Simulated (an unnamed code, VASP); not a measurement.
One calculation of InGaAs2, two programs

```
In Ga As
1.0
     4.14412    0.00000    0.00000
     0.00000    4.14412    0.00000
     0.00000    0.00000    5.90400
In Ga As
1 1 2
Direct
  0.02015 0.00510 0.50517
  0.49078 0.49092 0.00502
  0.49409 0.00124 0.76759
  0.99499 0.50273 0.22222
```

Change from the starting cell: all atoms moved at random, sigma 0.05 Å a component.

Alike in both runs: task single point; functional PBEsol; k mesh 8 × 8 × 6; occupations gaussian, width 0.15 eV; no spin polarisation.

```csv
,VASP,unnamed code
version,VASP 6.6.1,unnamed code
potentials or method,"VASP PAW PBE potentials, release 64 (In_d, Ga_d, As)","scalar-relativistic, plane waves, PAW"
plane-wave cutoff (eV),500,420
valence electrons in the cell,36,56
```

The unnamed code gave:

```
gap on the k mesh at the Fermi level (eV)                     : none
pressure (GPa)                                                : 0.2
traceless stress, the component that is largest in VASP (GPa) : -1.55
rms of the force components (eV/Å)                            : 0.505
```

Question: Estimate VASP's values.

Answer: gap on the k mesh at the Fermi level (eV): none; pressure (GPa): 0.4; traceless stress, the component that is largest in VASP (GPa): -1.56; rms of the force components (eV/Å): 0.508.

VASP's potentials were made for PBE, not for PBEsol. Atom by atom the forces differ by 0.003 eV/Å (rms over components). A gap of «none» marks a metal or a gap that the smearing closes. VASP's potentials hold 36 valence electrons a cell and the unnamed code's 56, so a difference there can come from the potentials and not from the codes.

Run times:

- unnamed code: 68 s of wall time on 1 thread of an Arm Neoverse V2, started by `dft run input.yaml --threads 1 --pin off --max-ram 2560MiB --backend cpu --events-out ev --progress --plain --runs-dir out`.

Each run was timed once on a host shared with other jobs, which can slow it. A time includes anything else that the run computed. The unnamed code was a development build. These times show the scale of the cost.
